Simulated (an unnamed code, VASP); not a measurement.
**Sb in VASP and in the unnamed code**

```
CELL_PARAMETERS angstrom
0.00000 2.39957 2.39957
2.39957 0.00000 2.39957
2.39957 2.39957 0.00000
ATOMIC_POSITIONS crystal
Sb 0.00000 0.00000 0.00000
```

Alike in both runs: functional PBE; k mesh 12 × 12 × 12; occupations gaussian, width 0.1 eV; no spin polarisation.

The unnamed code relaxed the structure, and its values are those at the end. VASP's run is a single point on that final structure, the one shown.

|  | VASP | unnamed code |
| --- | --- | --- |
| version | VASP 6.6.1 | unnamed code |
| potentials or method | VASP PAW PBE potentials, release 64 (Sb), cutoff 500 eV | scalar-relativistic, plane waves, PAW |
| valence electrons in the cell | 5 | 15 |

```csv
,VASP,unnamed code,unnamed code less VASP
gap on the k mesh at the Fermi level (eV),none,none,-
pressure (GPa),-0.2,0.0,+0.14
```

A gap of «none» marks a metal or a gap that the smearing closes. VASP's potentials hold 5 valence electrons a cell and the unnamed code's 15, so a difference there can come from the potentials and not from the codes.

Spin-orbit coupling is off throughout.

How long it took:

|  | VASP | unnamed code |
| --- | --- | --- |
| wall time | not given | 1.9 s |
| run on | 1 core | 2 threads |
| processor | Intel Xeon 6975P-C | Arm Neoverse V2 |
| launch command | `mpirun -np 1 vasp_std > vasp.out` | `dft run input.yaml --threads 2 --pin off --max-ram 5120MiB --backend cpu --events-out ev --progress --plain --runs-dir out` |

Each run was timed once on a shared host, so it is rough. The unnamed code's time covers its whole relaxation, of 3 steps. The unnamed code was a development build.
